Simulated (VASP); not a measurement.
# NiO (Fm-3m) in VASP: a series of runs

NiO is run at these levels: r2SCAN; tasks: single point.

All numbers are computed with VASP 6.6.1; they aren't measurements. Logs are shortened: lines on timing, memory, paths and dates and some standing lists are left out, and cuts for length are marked.

## 1. The cell of the first run

It takes space group Fm-3m (No. 225, cubic). The conventional cell has a = 4.210 Å, b = 4.210 Å, c = 4.210 Å, α = 90.00°, β = 90.00°, γ = 90.00°. Ni (site symmetry m-3m) has 6 O at 2.10 Å within 2.8 Å. O (site symmetry m-3m) has 6 Ni at 2.10 to 2.11 Å within 2.8 Å.

## 2. Single point, r2SCAN

Contents of POSCAR:

```
NiO
1.0
    0.0000000000      2.1050000000      2.1050000000
    2.1050000000      0.0000000000      2.1050000000
    2.1050000000      2.1050000000      0.0000000000
Ni O
1 1
Direct
    0.0370000000      0.0185000000      0.0123333333
    0.5370000000      0.5185000000      0.5123333333
```

Contents of INCAR.step1:

```
SYSTEM = NiO
PREC = Accurate ; ENCUT = 660
ISMEAR = -1 ; SIGMA = 0.1
LREAL = .FALSE. ; LASPH = .TRUE.
NELM = 120 ; NBANDS = 15
GGA = PE ; ALGO = Normal
EDIFF = 1E-5 ; LWAVE = .TRUE.
LCHARG = .FALSE. ; GGA_COMPAT = .FALSE.
```

Contents of INCAR.step2:

```
SYSTEM = NiO
PREC = Accurate ; ENCUT = 660
EDIFF = 1E-6 ; ISMEAR = -1
SIGMA = 0.1 ; LREAL = .FALSE.
LASPH = .TRUE. ; NELM = 120
ALGO = Normal ; ISIF = 2
LWAVE = .FALSE. ; LCHARG = .TRUE.
METAGGA = R2SCAN ; LMIXTAU = .TRUE.
LELF = .TRUE. ; LVHAR = .TRUE.
NBANDS = 15 ; ISTART = 1
GGA_COMPAT = .FALSE.
```

Contents of KPOINTS:

```
Automatic mesh
0
G
  2 2 2
  0 0 0
```

Potentials or basis: VASP PAW PBE potentials, release 64 (Ni, O).

The run is started by

```
$ cat potpaw_PBE.64/Ni/POTCAR potpaw_PBE.64/O/POTCAR > POTCAR
$ cp INCAR.step1 INCAR
$ mpirun -np 1 vasp_std > vasp.out
$ cp INCAR.step2 INCAR
$ mpirun -np 1 vasp_std > vasp.out
```

OUTCAR:

```text
SYSTEM = NiO
   PREC = Accurate
   ENCUT = 660
   EDIFF = 1E-6
   ISMEAR = -1
   LREAL = .FALSE.
   LASPH = .TRUE.
   NELM = 120
   ISIF = 2
   METAGGA = R2SCAN
   ISTART = 1

 ion  position               nearest neighbor table
   1  0.037  0.019  0.012-   2 2.10   2 2.10   2 2.10   2 2.10   2 2.10   2 2.10
   2  0.537  0.519  0.512-   1 2.10   1 2.10   1 2.10   1 2.10   1 2.10   1 2.10

  LATTYP: Found a face centered cubic cell.
 ALAT       =     4.2100000000

  Lattice vectors:

 A1 = (   0.0000000000,   2.1050000000,   2.1050000000)
 A2 = (   2.1050000000,   0.0000000000,   2.1050000000)
 A3 = (   2.1050000000,   2.1050000000,   0.0000000000)

Analysis of symmetry for initial positions (statically):
=====================================================================
 Subroutine PRICEL returns:
 Original cell was already a primitive cell.

 Routine SETGRP: Setting up the symmetry group for a
 face centered cubic supercell.

 Subroutine GETGRP returns: Found 48 space group operations
 (whereof  1 operations were pure point group operations)
 out of a pool of 48 trial point group operations.

The static configuration has the point symmetry C_1 .
 The point group associated with its full space group is O_h .

Analysis of symmetry for dynamics (positions and initial velocities):
=====================================================================
 Subroutine PRICEL returns:
 Original cell was already a primitive cell.

 Routine SETGRP: Setting up the symmetry group for a
 face centered cubic supercell.

 Subroutine GETGRP returns: Found 48 space group operations
 (whereof  1 operations were pure point group operations)
 out of a pool of 48 trial point group operations.

The dynamic configuration has the point symmetry C_1 .
 The point group associated with its full space group is O_h .

 Subroutine INISYM returns: Found 48 space group operations
 (whereof  1 operations are pure point group operations),
 and found     1 'primitive' translations

----------------------------------------------------------------------------------------

                                     Primitive cell

  volume of cell :      18.6546

  direct lattice vectors                    reciprocal lattice vectors
     0.000000000  2.105000000  2.105000000    -0.237529691  0.237529691  0.237529691
     2.105000000  0.000000000  2.105000000     0.237529691 -0.237529691  0.237529691
     2.105000000  2.105000000  0.000000000     0.237529691  0.237529691 -0.237529691

  length of vectors
     2.976919549  2.976919549  2.976919549     0.411413493  0.411413493  0.411413493

  position of ions in fractional coordinates (direct lattice)
     0.037000000  0.018500000  0.012333333
     0.537000000  0.518500000  0.512333333

  ion indices of the primitive-cell ions
   primitive index   ion index
                 1           1
                 2           2

----------------------------------------------------------------------------------------

 KPOINTS: Automatic mesh

Automatic generation of k-mesh.
 Grid dimensions read from file:
 generate k-points for:    2    2    2

 Generating k-lattice:

  Cartesian coordinates                     Fractional coordinates (reciprocal lattice)
    -0.118764846  0.118764846  0.118764846     0.500000000  0.000000000  0.000000000
     0.118764846 -0.118764846  0.118764846     0.000000000  0.500000000  0.000000000
     0.118764846  0.118764846 -0.118764846     0.000000000  0.000000000  0.500000000

  Length of vectors
     0.205706747  0.205706747  0.205706747

  Shift w.r.t. Gamma in fractional coordinates (k-lattice)
     0.000000000  0.000000000  0.000000000

 Subroutine IBZKPT returns following result:
 ===========================================

 Found      3 irreducible k-points:

 Following reciprocal coordinates:
            Coordinates               Weight
  0.000000  0.000000  0.000000      1.000000
  0.500000  0.000000  0.000000      4.000000
  0.500000  0.500000  0.000000      3.000000
   k-points           NKPTS =      3   k-points in BZ     NKDIM =      3   number of bands    NBANDS=     15
   number of dos      NEDOS =    301   number of ions     NIONS =      2
   total plane-waves  NPLWV =  21952
   dimension x,y,z NGX =    28 NGY =   28 NGZ =   28
   dimension x,y,z NGXF=    56 NGYF=   56 NGZF=   56
   ions per type =               1   1
   NGX,Y,Z   is equivalent  to a cutoff of  15.64, 15.64, 15.64 a.u.
   NGXF,Y,Z  is equivalent  to a cutoff of  31.27, 31.27, 31.27 a.u.
 SYSTEM =  NiO
   PREC   = accura    normal or accurate (medium, high low for compatibility)
   ISTART =      1    job   : 0-new  1-cont  2-samecut
   ICHARG =      0    charge: 1-file 2-atom 10-const
   ISPIN  =      1    spin polarized calculation?
   LNONCOLLINEAR =      F non collinear calculations
   LSORBIT =      F    spin-orbit coupling
   LASPH  =      T    aspherical Exc in radial PAW
   ENCUT  =  660.0 eV  48.51 Ry    6.96 a.u.   6.24  6.24  6.24*2*pi/ulx,y,z
   NELM   =    120;   NELMIN=  2; NELMDL=  0     # of ELM steps
   EDIFF  = 0.1E-05   stopping-criterion for ELM
   LREAL  =      F    real-space projection
   EDIFFG = 0.1E-04   stopping-criterion for IOM
   NSW    =      0    number of steps for IOM
   IBRION =     -1    ionic relax: 0-MD 1-quasi-New 2-CG
   NFREE  =      0    steps in history (QN), initial steepest desc. (CG)
   ISIF   =      2    stress and relaxation
   ISYM   =      2    0-nonsym 1-usesym 2-fastsym
   POTIM  = 0.5000    time-step for ionic-motion
   TEBEG  =    0.0;   TEEND  =   0.0 temperature during run
   PSTRESS=    0.0 pullay stress
   NELECT =      16.0000    total number of electrons
   NUPDOWN=      -1.0000    fix difference up-down
   EMIN   =  10.00;   EMAX   =-10.00  energy-range for DOS
   EFERMI =   0.00;   METHOD = LEGACY
   ISMEAR =    -1;   SIGMA  =   0.10  broadening in eV -4-tet -1-fermi 0-gaus
   EFERMI_NEDOS =   21; number of points for ismear=-14 and -15
   IALGO  =     38    algorithm
   IMIX   =      4    mixing-type and parameters
     AMIX     =   0.40;   BMIX     =  1.00
     AMIX_MAG =   1.60;   BMIX_MAG =  1.00
  volume/ion in A,a.u.               =       9.33        62.94
  Fermi-wavevector in a.u.,A,eV,Ry     =   1.555438  2.939352 32.917767  2.419388
  Thomas-Fermi vector in A             =   2.659379
   LORBIT       =      0    0 simple, 1 ext, 2 COOP (PROOUT), +10 PAW based schemes
   METAGGA = R2SCAN    functional components
   LHFCALC =     F    Hartree Fock is set to
   AEXX    =    0.0000 exact exchange contribution
   IVDW    =     0    specifies the selected vdW correction
   LEPSILON=     F    determine dielectric tensor
   LRPA    =     F    only Hartree local field effects (RPA)
 non-spin polarized calculation
  energy-cutoff  :      660.00
  volume of cell :       18.65
 maximum number of plane-waves:       725
 NGX is ok and might be reduce to    28
   NGX = 13   NGY = 13   NGZ = 13

 number of electron      15.9999999 magnetization

 Free energy of the ion-electron system (eV)
  ---------------------------------------------------
  ext. energy  EPLUGINS =         0.00000000
  ---------------------------------------------------
  free energy    TOTEN  =       -19.58576382 eV

  energy without entropy =      -19.58542830  energy(sigma->0) =      -19.58559606

 E-fermi :   8.0396     XC(G=0): -13.2046

 val. band max:        7.1950694408   @ k =   0.5000   0.5000   0.0000
 cond. band min:       8.9785384502   @ k =   0.5000   0.0000   0.0000
 fundamental gap:      1.7834690094
 Fermi energy:         8.0396095416

 k-point     1 :       0.0000    0.0000    0.0000
  band No.  band energies     occupation
      1     -14.0166      2.00000
      2       4.1196      2.00000
      3       4.1196      2.00000
      4       4.1196      2.00000
      5       5.6403      2.00000
      6       5.6404      2.00000
      7       5.6404      2.00000
      8       6.3323      2.00000
      9       6.3324      2.00000
     10       9.3902      0.00000
     11      25.8795      0.00000
     12      27.0060      0.00000
     13      27.0060      0.00000
     14      27.0061      0.00000
     15      30.6906      0.00000

 k-point     2 :       0.5000    0.0000    0.0000
  band No.  band energies     occupation
      1     -12.7897      2.00000
      2      -0.7729      2.00000
      3       1.9797      2.00000
      4       1.9797      2.00000
      5       6.4439      2.00000
      6       6.4440      2.00000
      7       6.7721      1.99999
      8       8.9785      0.00017
      9       8.9785      0.00017
     10      13.5836      0.00000
     11      18.0127      0.00000
     12      22.2118      0.00000
     13      22.2119      0.00000
     14      29.4795      0.00000
     15      34.0910      0.00000

 k-point     3 :       0.5000    0.5000    0.0000
  band No.  band energies     occupation
      1     -12.7208      2.00000
      2       0.3888      2.00000
      3       2.8700      2.00000
      4       2.8700      2.00000
      5       4.7350      2.00000
      6       6.6693      2.00000
      7       6.6693      2.00000
      8       6.7174      2.00000
      9       7.1951      1.99957
     10      14.3004      0.00000
     11      18.5966      0.00000
     12      20.2992      0.00000
     13      24.8746      0.00000
     14      24.8747      0.00000
     15      36.7284      0.00000

------------------------ aborting loop because EDIFF is reached ----------------------------------------

  FORCE on cell =-STRESS in cart. coord.  units (eV):
  Direction    XX          YY          ZZ          XY          YZ          ZX
  --------------------------------------------------------------------------------------
  -------------------------------------------------------------------------------------
  Total       -2.4408568     -2.4408568     -2.4408568      0.0000000     -0.0000000      0.0000000
  in kB     -209.6363508   -209.6363508   -209.6363508      0.0000000     -0.0000000      0.0000000
  external PRESSURE =    -209.6363508 kB  Pullay stress =       0.0000000 kB

 VOLUME and BASIS-vectors are now :
 -----------------------------------------------------------------------------
  energy-cutoff  :      660.00
  volume of cell :       18.65
      direct lattice vectors                 reciprocal lattice vectors
     0.000000000  2.105000000  2.105000000    -0.237529691  0.237529691  0.237529691
     2.105000000  0.000000000  2.105000000     0.237529691 -0.237529691  0.237529691
     2.105000000  2.105000000  0.000000000     0.237529691  0.237529691 -0.237529691

 POSITION                                       TOTAL-FORCE (eV/Angst)
 -----------------------------------------------------------------------------------
      0.06490      0.10385      0.11683        -0.000000      0.000000      0.000000
      2.16990      2.20885      2.22183         0.000000     -0.000000     -0.000000
 -----------------------------------------------------------------------------------
    total drift:                               -0.000489     -0.000425      0.000199

  FREE ENERGIE OF THE ION-ELECTRON SYSTEM (eV)
  ---------------------------------------------------
  free  energy   TOTEN  =       -19.5857638187 eV

  energy  without entropy=      -19.5854283005  energy(sigma->0) =      -19.58559606
```

Run time: 15 s. Hardware: 1 thread of Intel Xeon Platinum 8488C (Sapphire Rapids), shared host; peak memory 0.15 GiB.

Results:

* Free energy: -19.5858 eV
* Pressure: -21.0 GPa
* Band gap on the k mesh: zero (band 8 reaches 8.98 eV, above the bottom of band 9 at 6.33 eV)

Levels at points of the mesh, in eV from the Fermi level:
```tsv
k point	band 6	band 7	band 8	band 9	band 10	band 11	band 12	band 13
(0.00, 0.00, 0.00)	-2.40	-2.40	-1.71	-1.71	1.35	17.84	18.97	18.97
(0.50, 0.00, 0.00)	-1.60	-1.27	0.94	0.94	5.54	9.97	14.17	14.17
(0.50, 0.50, 0.00)	-1.37	-1.37	-1.32	-0.84	6.26	10.56	12.26	16.83
```

Caveat: the k points lie up to 1.29 Å⁻¹ apart; the PAW data sets were made with another functional, which shifts forces and pressure a little; the run has no spin polarisation; semilocal functionals often make such compounds metallic where correlation or magnetic order opens a gap, which also shifts bond lengths. With open d or f shells a metallic result of r2SCAN can be an artefact of self-interaction; +U or a hybrid may open a gap.

[end of part 1 of 2]
